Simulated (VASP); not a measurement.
CrPbO3:

```
Cr Pb O
1.0
     3.91706    0.00000    0.00000
     0.00000    3.91706    0.00000
     0.00000    0.00000    3.91706
Cr Pb O
1 1 3
Cartesian
  0.0000 0.0000 0.0000
  1.9585 1.9585 1.9585
  0.0000 0.0000 1.9585
  0.0000 1.9585 0.0000
  1.9585 0.0000 0.0000
```

Base run:

```yaml
Program: VASP 6.6.1
Functional: LDA
Potentials_or_basis: VASP PAW LDA potentials, release 64 (Cr_pv, Pb_d, O)
Cutoff: 600 eV
k_mesh: 7 × 7 × 7
Occupations: fermi-dirac, width 0.1 eV
Spin: collinear spin, ferromagnetic start
Starting_moments: "[3.9, 0.0, 0.0, 0.0, 0.0] μB"
Hubbard_terms: Cr d U = 3.0 eV
```

Its results: pressure -13.9 GPa; net moment 2.00 μB per cell; site moments Cr +2.31; Pb -0.04; O -0.11 μB.

The run is repeated on the same cell with these changes: hubbard terms from Cr d U = 3.0 eV to Cr d U = 7.0 eV. What comes out?

Pressure -6.9 GPa; net moment 2.08 μB per cell; site moments Cr +2.79; Pb -0.07; O -0.21 μB.

Caveats: the cell stands under tension; a cell with one magnetic atom can't hold antiferromagnetic order, which such compounds often take.

Of two timed runs behind this (LDA+U single point; inputs of 5 atoms), the shorter needed 68 s of wall time and the longer 73 s, on one MPI rank of Intel Xeon Platinum 8488C (Sapphire Rapids). Launch command: `mpirun -np 1 vasp_std > vasp.out`. The hosts were shared with other jobs.
